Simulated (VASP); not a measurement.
# Cu (P6/mmm) in VASP: a series of runs, part 2 of 2

VASP 6.6.1. The steps go on from the part before.

## 5. Relaxation of shape and atoms at fixed volume, PBE

This run uses another cell than the first one, of 6.77 Å³/atom.

File INCAR:

```
PREC     = Accurate       # precision mode
ENCUT    = 600            # plane-wave cutoff, eV
EDIFF    = 1E-7           # SCF threshold, eV
ISMEAR   = -1             # smearing method
SIGMA    = 0.05           # smearing width, eV
LREAL    = False          # projectors in reciprocal space
LASPH    = True           # aspherical terms in the spheres
NELM     = 120            # most SCF steps
ALGO     = Normal         # electronic algorithm
ISIF     = 4              # what is computed and relaxed
LWAVE    = False          # write WAVECAR
LCHARG   = False          # write CHGCAR
GGA      = PE             # functional
IBRION   = 2              # ionic algorithm
NSW      = 50             # ionic steps
EDIFFG   = -0.005         # ionic threshold
GGA_COMPAT= False        
NELMIN   = 4
```

File KPOINTS:

```
Automatic mesh
0
Gamma
  17 17 16
```

File POSCAR:

```
Cu
1.0
    2.0021658942      0.0000000000      0.0000000000
   -1.0010829471      1.7339265270      0.0000000000
    0.0000000000      0.0000000000      1.9488610404
Cu
1
Direct
    0.0000000000      0.0000000000      0.0000000000
```

Potentials or basis: VASP PAW PBE potentials, release 64 (Cu).

Launch:

```sh
cat potpaw_PBE.64/Cu/POTCAR > POTCAR
mpirun -np 1 vasp_std > vasp.out
```

OUTCAR:

```text
PREC = Accurate
   ENCUT = 600
   EDIFF = 1E-7
   ISMEAR = -1
   LREAL = False
   LASPH = True
   NELM = 120
   ISIF = 4
   GGA = PE
   IBRION = 2
   NSW = 50
   EDIFFG = -0.005
   NELMIN = 4

 ion  position               nearest neighbor table
   1  0.000  0.000  0.000-

  LATTYP: Found a hexagonal cell.
 ALAT       =     2.0021658942
 C/A-ratio  =     0.9733764050

  Lattice vectors:

 A1 = (   2.0021658942,   0.0000000000,   0.0000000000)
 A2 = (  -1.0010829471,   1.7339265270,   0.0000000000)
 A3 = (   0.0000000000,   0.0000000000,   1.9488610404)

Analysis of symmetry for initial positions (statically):
=====================================================================
 Subroutine PRICEL returns:
 Original cell was already a primitive cell.

 Routine SETGRP: Setting up the symmetry group for a
 hexagonal supercell.

 Subroutine GETGRP returns: Found 24 space group operations
 (whereof 24 operations were pure point group operations)
 out of a pool of 24 trial point group operations.

The static configuration has the point symmetry D_6h.

Analysis of symmetry for dynamics (positions and initial velocities):
=====================================================================
 Subroutine PRICEL returns:
 Original cell was already a primitive cell.

 Routine SETGRP: Setting up the symmetry group for a
 hexagonal supercell.

 Subroutine GETGRP returns: Found 24 space group operations
 (whereof 24 operations were pure point group operations)
 out of a pool of 24 trial point group operations.

The dynamic configuration has the point symmetry D_6h.

 Subroutine INISYM returns: Found 24 space group operations
 (whereof 24 operations are pure point group operations),
 and found     1 'primitive' translations

[... 127 lines left out ...]
 maximum number of plane-waves:       242
 NGX is ok and might be reduce to    16

--------------------------------------- Ionic step        1  -------------------------------------------

 number of electron      11.0000011 magnetization

 Free energy of the ion-electron system (eV)
  ---------------------------------------------------
  ext. energy  EPLUGINS =         0.00000000
  ---------------------------------------------------
  free energy    TOTEN  =         0.56076103 eV

  energy without entropy =        0.56191919  energy(sigma->0) =        0.56134011

------------------------ aborting loop because EDIFF is reached ----------------------------------------

  FORCE on cell =-STRESS in cart. coord.  units (eV):
  Direction    XX          YY          ZZ          XY          YZ          ZX
  --------------------------------------------------------------------------------------
  -------------------------------------------------------------------------------------
  Total       17.1942002     17.1942002     14.9118095      0.0000000      0.0000000     -0.0000000
  in kB     4071.7484234   4071.7484236   3531.2568358      0.0000000      0.0000000     -0.0000000
  external PRESSURE =    3891.5845609 kB  Pullay stress =       0.0000000 kB
[... 92 lines left out ...]
--------------------------------------- Ionic step        4  -------------------------------------------

 number of electron      11.0000008 magnetization

 Free energy of the ion-electron system (eV)
  ---------------------------------------------------
  ext. energy  EPLUGINS =         0.00000000
  ---------------------------------------------------
  free energy    TOTEN  =         0.54573747 eV

  energy without entropy =        0.54718427  energy(sigma->0) =        0.54646087

 E-fermi :  17.2373     XC(G=0): -16.2603

 val. band max:       17.2035475342   @ k =   0.4706   0.0588   0.1250
 cond. band min:      17.2381638563   @ k =   0.4118   0.1176   0.0000
 fundamental gap:      0.0346163222
 Fermi energy:        17.2372912830

 k-point     1 :       0.0000    0.0000    0.0000
  band No.  band energies     occupation
      1       2.6850      2.00000
      2       8.4049      2.00000
      3      11.4794      2.00000
      4      11.4794      2.00000
      5      15.1166      2.00000
      6      15.1166      2.00000
      7      42.1623      0.00000
      8      44.0013      0.00000
      9      49.7076      0.00000
[... 265 lines left out ...]
 k-point    24 :       0.1765    0.1765    0.0000
  band No.  band energies     occupation
      1       6.9866      2.00000
      2       9.5824      2.00000
      3       9.7185      2.00000
      4      13.6778      2.00000
      5      14.5139      2.00000
      6      14.6700      2.00000
      7      33.7625      0.00000
      8      36.0724      0.00000
      9      48.6698      0.00000

 [... further k-points ...]

------------------------ aborting loop because EDIFF is reached ----------------------------------------

  FORCE on cell =-STRESS in cart. coord.  units (eV):
  Direction    XX          YY          ZZ          XY          YZ          ZX
  --------------------------------------------------------------------------------------
  -------------------------------------------------------------------------------------
  Total       16.3866548     16.3866548     16.3793065      0.0000000      0.0000000      0.0000000
  in kB     3880.5140852   3880.5140854   3878.7739274      0.0000000      0.0000000      0.0000000
  external PRESSURE =    3879.9340327 kB  Pullay stress =       0.0000000 kB
[... 16 lines left out ...]
  FREE ENERGIE OF THE ION-ELECTRON SYSTEM (eV)
  ---------------------------------------------------
  free  energy   TOTEN  =         0.5457374718 eV

  energy  without entropy=        0.5471842667  energy(sigma->0) =        0.54646087

 reached required accuracy - stopping structural energy minimisation
```

CONTCAR:

```text
Cu
   1.00000000000000
     2.0153227024647022    0.0000000000000000   -0.0000000000000000
    -1.0076613512323511    1.7453206571996107    0.0000000000000000
     0.0000000000000000    0.0000000000000000    1.9234982590371503
  Cu
     1
Direct
     0.0000000000000000    0.0000000000000000    0.0000000000000000

  0.00000000E+00  0.00000000E+00  0.00000000E+00
```

Wall time 31 s (1 thread of Intel Xeon 8481C, shared host); peak memory 0.14 GiB.

What came out:

```yaml
Free_energy: 0.5457 eV
Energy_gained_by_relaxing: 15.0 meV/atom
Ionic_steps: 4
Pressure_after_relaxing: 388.0 GPa
Band_gap_on_the_k_mesh: zero (an odd number of electrons rules out a gap without spin polarisation)
```

Step by step:
```csv
step,energy change (eV),largest force (eV/Å),pressure (GPa),volume (Å³)
1,0.0000,0.0000,389.16,6.77
2,0.3320,0.0000,401.45,6.77
3,-0.0150,0.0000,387.99,6.77
4,-0.0150,0.0000,387.99,6.77
```

Final structure:
```cif
data_structure
_symmetry_space_group_name_H-M 'P 1'
_symmetry_Int_Tables_number 1
_cell_length_a 2.0153
_cell_length_b 2.0153
_cell_length_c 1.9235
_cell_angle_alpha 90.000
_cell_angle_beta 90.000
_cell_angle_gamma 120.000
_cell_volume 6.77
loop_
_atom_site_label
_atom_site_type_symbol
_atom_site_fract_x
_atom_site_fract_y
_atom_site_fract_z
_atom_site_occupancy
Cu1 Cu 0.00000 0.00000 0.00000 1
```

## 6. Relaxation of cell and atoms, PBE

This run uses another cell than the first one, of 12.43 Å³/atom.

File INCAR:

```
SYSTEM = Cu
PREC     = Accurate       ! precision mode
ENCUT    = 600            ! plane-wave cutoff, eV
EDIFF    = 1E-7           ! SCF threshold, eV
ISMEAR   = -1             ! smearing method
SIGMA    = 0.05           ! smearing width, eV
LREAL    = .FALSE.        ! projectors in reciprocal space
LASPH    = .TRUE.         ! aspherical terms in the spheres
NELM     = 120            ! most SCF steps
ALGO     = Normal         ! electronic algorithm
ISIF     = 3              ! what is computed and relaxed
LWAVE    = .FALSE.        ! write WAVECAR
LCHARG   = .FALSE.        ! write CHGCAR
GGA      = PE             ! functional
IBRION   = 2              ! ionic algorithm
NSW      = 60             ! ionic steps
EDIFFG   = -0.005         ! ionic threshold
GGA_COMPAT= .FALSE.      
NELMIN   = 4
```

File KPOINTS:

```
Automatic mesh
0
G
  17 17 16
  0 0 0
```

File POSCAR:

```
Cu
1.0
    2.4807381173      0.0000000000      0.0000000000
   -1.2403690586      2.1483822297      0.0000000000
    0.0000000000      0.0000000000      2.3318938302
Cu
1
Direct
    0.0000000000      0.0000000000      0.0000000000
```

Potentials or basis: VASP PAW PBE potentials, release 64 (Cu).

Launch:

```sh
cat potpaw_PBE.64/Cu/POTCAR > POTCAR
mpirun -np 1 vasp_std > vasp.out
```

It took 2.2 min on 1 thread of Intel Xeon 8481C, shared host; peak memory 0.17 GiB.

Results (log left out):

| Quantity | Value |
| --- | --- |
| Free energy | -3.4684 eV |
| Relaxed volume | 13.07 Å³/atom |
| Relaxed cell | a = 2.494 Å, b = 2.494 Å, c = 2.426 Å, α = 90.00°, β = 90.00°, γ = 120.00° |
| Space group after relaxing (to 0.1 Å) | P6/mmm (No. 191) |
| Energy gained by relaxing | 21.3 meV/atom |
| Ionic steps | 8 |
| Pressure after relaxing | 0.0 GPa |
| Band gap on the k mesh | zero (an odd number of electrons rules out a gap without spin polarisation) |

Step by step:
| step | energy change (eV) | largest force (eV/Å) | pressure (GPa) | volume (Å³) |
| --- | --- | --- | --- | --- |
| 1 | 0.0000 | 0.0000 | 6.45 | 12.43 |
| 2 | -0.0190 | 0.0000 | -2.19 | 13.34 |
| 3 | -0.0212 | 0.0000 | -0.31 | 13.10 |
| 4 | -0.0212 | 0.0000 | -0.42 | 13.11 |
| 5 | -0.0213 | 0.0000 | 0.05 | 13.06 |
| 6 | -0.0213 | 0.0000 | -0.03 | 13.07 |
| 7 | -0.0213 | 0.0000 | -0.04 | 13.07 |
| 8 | -0.0213 | 0.0000 | 0.00 | 13.07 |

Final structure:
```
CELL_PARAMETERS angstrom
2.49386 0.00000 0.00000
-1.24693 2.15974 0.00000
0.00000 0.00000 2.42586
ATOMIC_POSITIONS crystal
Cu 0.00000 0.00000 0.00000
```

Levels at points of the mesh, in eV from the Fermi level:
```csv
k point,band 2,band 3,band 4,band 5,band 6,band 7,band 8,band 9
"(0.00, 0.00, 0.00)",-3.97,-2.76,-2.76,-1.45,-1.45,16.56,20.99,22.44
"(0.00, 0.00, 0.50)",-2.59,-2.59,-2.10,-2.10,-1.82,1.61,26.78,28.61
```

## 7. Overview

| task | cell | gap on the mesh (eV) | pressure (GPa) |
| --- | --- | --- | --- |
| single point | a = 2.281, b = 2.281, c = 2.195 Å, angles 90.0, 90.0, 120.0°, 1 atom | none | 64.6 |
| single point | a = 2.356, b = 2.356, c = 2.274 Å, angles 90.0, 90.0, 120.0°, 1 atom | none | 32.3 |
| relaxation of shape and atoms at fixed volume | relaxed from a = 2.002, b = 2.002, c = 1.949 Å, angles 90.0, 90.0, 120.0°, 1 atom | none | 388.0 |
| relaxation of cell and atoms | relaxed from a = 2.481, b = 2.481, c = 2.332 Å, angles 90.0, 90.0, 120.0°, 1 atom | none | 0.0 |

Alike in all rows: level PBE; potentials or basis VASP PAW PBE potentials, release 64 (Cu); no spin polarisation; k mesh 17 × 17 × 16; cutoff (eV) 600; smearing fermi-dirac 0.05 eV.

Caveats: the cell stands under pressure (at least some runs).

Absolute energies hang on the potentials; compare differences alone.

The gap in the log of VASP goes by the Fermi energy; the results here count the filled bands.